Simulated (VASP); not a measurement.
# YN: single point with PBE

The system is YN.

```
CELL_PARAMETERS angstrom
0.00000 2.64799 2.64799
2.64799 0.00000 2.64799
2.64799 2.64799 0.00000
ATOMIC_POSITIONS crystal
Y 0.00000 0.00000 0.00000
N 0.25000 0.25000 0.25000
```

```json
{"Program": "VASP 6.6.1", "Task": "single point", "Functional": "PBE", "Potentials or basis": "VASP PAW PBE potentials, release 64 (Y_sv, N)", "Cutoff": "600 eV", "k mesh": "9 × 9 × 9", "Occupations": "gaussian, width 0.019 eV", "Spin": "no spin polarisation", "Dipole correction": "no", "Further INCAR settings": "ALGO = Normal; EDIFF = 1e-06; NBANDS = 15"}
```

```
Pressure               : -1.3 GPa
Band gap on the k mesh : 2.08 eV, indirect (least direct gap 2.32 eV)
```

Levels at points of the mesh, in eV from the valence-band top:
| k point | band 5 | band 6 | band 7 | band 8 | band 9 | band 10 | band 11 | band 12 |
| --- | --- | --- | --- | --- | --- | --- | --- | --- |
| (0.00, 0.00, 0.00) | -11.77 | -1.44 | -1.44 | -1.44 | 2.08 | 5.47 | 5.47 | 8.54 |

Wall time 35 s on 1 thread of Intel(R) Xeon(R) Platinum 8259CL CPU @ 2.50GHz (Skylake/Cascade Lake), with other jobs on the host, peak memory 0.2 GiB.

A k mesh can miss the band edges.
